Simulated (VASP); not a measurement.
Input of a VASP 6.6.1 run:

INCAR

```
AGGAC    = 1.0          
AGGAX    = 1.0          
ALDAC    = 0.0          
ALDAX    = 1.0          
ALGO     = Normal         # electronic algorithm
EDIFF    = 1E-6           # SCF threshold, eV
ENCUT    = 500            # plane-wave cutoff, eV
GGA      = B5             # functional
GGA_COMPAT= F            
ISIF     = 2              # what is computed and relaxed
ISMEAR   = -1             # smearing method
LASPH    = T              # aspherical terms in the spheres
LCHARG   = T              # write CHGCAR
LORBIT   = 11             # projections on sites
LORBMOM  = T            
LREAL    = F              # projectors in reciprocal space
LSORBIT  = T              # spin-orbit coupling
LVHAR    = T            
LWAVE    = F              # write WAVECAR
MAGMOM   = 0 0 0 0 0 0    # initial moments
NBANDS   = 40             # bands
NELM     = 200            # most SCF steps
PREC     = Accurate       # precision mode
SIGMA    = 0.1            # smearing width, eV
```

File KPOINTS:

```
k-points
0
Gamma
  8 8 8
```

POSCAR

```
Sn
1.0
    0.0000000000      3.4072281013      3.4072281013
    3.4072281013      0.0000000000      3.4072281013
    3.4072281013      3.4072281013      0.0000000000
Sn
2
Direct
    0.5000000000      0.5000000000      0.5000000000
    0.7500000000      0.7500000000      0.7500000000
```

Potentials or basis: VASP PAW PBE potentials, release 64 (Sn_d).

The run is started by

```console
$ cat potpaw_PBE.64/Sn_d/POTCAR > POTCAR
$ mpirun -np 1 vasp_ncl > vasp.out
```

(1) Predict the net moment.

(2) Estimate the pressure.

Answers

(1) 0.00 μB per cell.

(2) 0.1 GPa.

Caveat: the PAW data sets were made with another functional, which shifts forces and pressure a little.

The BLYP single point with spin-orbit coupling behind this (2 atoms in its input) took 5.2 min of wall time on one MPI rank of virtual AMD Turin. The host was shared with other jobs.
